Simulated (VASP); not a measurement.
Set up this calculation in VASP 6.6.1, as the native input.

| Property | Result |
| --- | --- |
| Task | relaxation of cell and atoms |
| Functional | PBEsol |
| Potentials or basis | VASP PAW PBE potentials, release 64 (Be) |
| Cutoff | 600 eV |
| k mesh | 8 × 8 × 8 |
| Occupations | gaussian, width 0.1 eV |
| Spin | no spin polarisation |
| Dipole correction | no |
| Further INCAR settings | ALGO = Normal; EDIFF = 1e-07; IBRION = 2; EDIFFG = -0.04; NSW = 90; ISIF = 3 |

The structure of Be lies in POSCAR:

```
Be
1.0
   -1.9547199018      1.9547199018      1.0663357895
    1.9547199018     -1.9547199018      1.0663357895
    1.9547199018      1.9547199018     -1.0663357895
Be
2
Direct
    0.0000000000      0.0000000000      0.0000000000
    0.7500000000      0.2500000000      0.5000000000
```

One way to write it, as run:

INCAR

```
SYSTEM = Be
  PREC = Accurate
  ENCUT = 600
  EDIFF = 1E-7
  ISMEAR = 0
  SIGMA = 0.1
  LREAL = .False.
  LASPH = .True.
  NELM = 120
  ALGO = Normal
  ISIF = 3
  LWAVE = .False.
  LCHARG = .False.
  GGA = PS
  IBRION = 2
  NSW = 90
  EDIFFG = -0.04
  GGA_COMPAT = .False.
  NELMIN = 4
```

KPOINTS

```
Automatic mesh
0
Gamma
  8 8 8
  0 0 0
```

Potentials or basis: VASP PAW PBE potentials, release 64 (Be).

Command:

```sh
$ cat potpaw_PBE.64/Be/POTCAR > POTCAR
$ mpirun -np 1 vasp_std > vasp.out
```

It gave:

```json
{"Relaxed volume": "9.34 Å³/atom", "Relaxed cell": "a = 3.154 Å, b = 3.154 Å, c = 3.154 Å, α = 96.46°, β = 96.46°, γ = 140.80°", "Space group after relaxing (to 0.1 Å)": "I4_1/amd (No. 141)", "Energy gained by relaxing": "66.5 meV/atom", "Ionic steps": "6", "Pressure after relaxing": "-0.4 GPa", "Band gap on the k mesh": "zero (bands 2 and 3 overlap by 4.93 eV)"}
```

Caveat: the k points lie up to 0.42 Å⁻¹ apart in the final cell, too coarse for converged energies and pressures of a metal; the PAW data sets were made with another functional, which shifts forces and pressure a little.

It took 13 s on 1 thread of Intel(R) Xeon(R) Processor (Emerald Rapids), with other jobs on the host, peak memory 0.14 GiB.
